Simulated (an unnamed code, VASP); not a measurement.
# Two plane-wave programs on Ba

The input INCAR:

```
  PREC = Accurate
  ENCUT = 600
  EDIFF = 1E-6
  ISMEAR = -1
  SIGMA = 0.1
  LREAL = False
  LASPH = True
  NELM = 100
  ALGO = Normal
  ISIF = 3
  LWAVE = False
  LCHARG = False
  GGA = PS
  IBRION = 2
  NSW = 80
  EDIFFG = -0.01
```

Contents of KPOINTS:

```
Automatic mesh
0
Gamma
  6 6 6
```

POSCAR

```
Ba
1.0
    0.0000000000      4.3860266073      4.3860266073
    4.3860266073      0.0000000000      4.3860266073
    4.3860266073      4.3860266073      0.0000000000
Ba
2
Direct
    0.1250000000      0.1250000000      0.1250000000
    0.8750000000      0.8750000000      0.8750000000
```

Input for the unnamed code:

```yaml
crystal:
  lattice:
    - [0.0, 4.3860266073, 4.3860266073]
    - [4.3860266073, 0.0, 4.3860266073]
    - [4.3860266073, 4.3860266073, 0.0]
  atoms:
    - { symbol: Ba, position: [0.125, 0.125, 0.125] }
    - { symbol: Ba, position: [0.875, 0.875, 0.875] }
hamiltonian:
  xc: pbesol
  pseudopotentials:
    kind: paw
    paw:
      Ba: "pseudopotentials/Ba.paw"
basis:
  ecutwfc: 420
  fft_grid_basis: typed
kpoints:
  mp_grid: { grid: [6, 6, 6], shift: [0, 0, 0] }
magnetization:
  spin_polarized: false
scf:
  occupations: { method: fermi_dirac, width: 0.1 }
relax:
  max_steps: 60
  f_tol: 0.01
  cell: {}
```

Alike in both runs: task relaxation of cell and atoms; functional PBEsol; k mesh 6 × 6 × 6; occupations fermi-dirac, width 0.1 eV; no spin polarisation.

```csv
,VASP,unnamed code
version,VASP 6.6.1,unnamed code
potentials or method,"VASP PAW PBE potentials, release 64 (Ba_sv), cutoff 600 eV","plane waves (420 eV) with PAW, scalar-relativistic"
valence electrons in the cell,20,20
```

```csv
,VASP,unnamed code,unnamed code less VASP
relaxed volume (Å³/atom),53.52,50.90,-2.620
relaxed cell length with the largest relative difference (Å),5.329,5.241,-0.0884
```

VASP's potentials were made for PBE, not for PBEsol, and the unnamed code warns of the same on its side.

Spin-orbit coupling is off throughout. Noted on VASP's run: the volume moved by over 15 %.
